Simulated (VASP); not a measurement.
HfMg3:

```
CELL_PARAMETERS angstrom
4.44000 0.00000 0.00000
0.00000 4.44000 0.00000
0.00000 0.00000 4.44000
ATOMIC_POSITIONS crystal
Hf 0.00000 0.00000 0.00000
Mg 0.00000 0.50000 0.50000
Mg 0.50000 0.00000 0.50000
Mg 0.50000 0.50000 0.00000
```

- Program: VASP 6.6.1
- Task: relaxation of cell and atoms
- Functional: LDA
- Potentials or basis: VASP PAW LDA potentials, release 64 (Hf_pv, Mg)
- Cutoff: 600 eV
- k mesh: 4 × 4 × 4
- Occupations: methfessel-paxton, width 0.05 eV
- Spin: no spin polarisation

At the start: pressure -4.0 GPa; volume 21.88 Å³/atom.

**Question.** How do energy, volume and symmetry change on relaxing?

**Answer.** Over 3 steps the energy falls by 20.0 meV/atom and the volume is 20.36 Å³/atom (-7.0 %); space group Pm-3m (No. 221, to 0.1 Å) before and after.

The path:
```
step  energy change (eV)  largest force (eV/Å)  pressure (GPa)  volume (Å³)
   1              0.0000                0.0000           -4.00        87.53
   2             -0.0788                0.0000            0.52        80.78
   3             -0.0798                0.0000            0.01        81.44
```

Final structure:
```yaml
crystal:
  lattice:
    - [4.33452, 0.00000, 0.00000]
    - [0.00000, 4.33452, 0.00000]
    - [0.00000, 0.00000, 4.33452]
  atoms:
    - { symbol: Hf, position: [0.00000, 0.00000, 0.00000] }
    - { symbol: Mg, position: [0.00000, 0.50000, 0.50000] }
    - { symbol: Mg, position: [0.50000, 0.00000, 0.50000] }
    - { symbol: Mg, position: [0.50000, 0.50000, 0.00000] }
```

Time and hardware: the LDA cell relaxation behind this (4 atoms in its input) needed 27 s (wall time) on one MPI rank of Intel Xeon 8481C. Command: `mpirun -np 1 vasp_std > vasp.out`. The host was shared with other jobs.
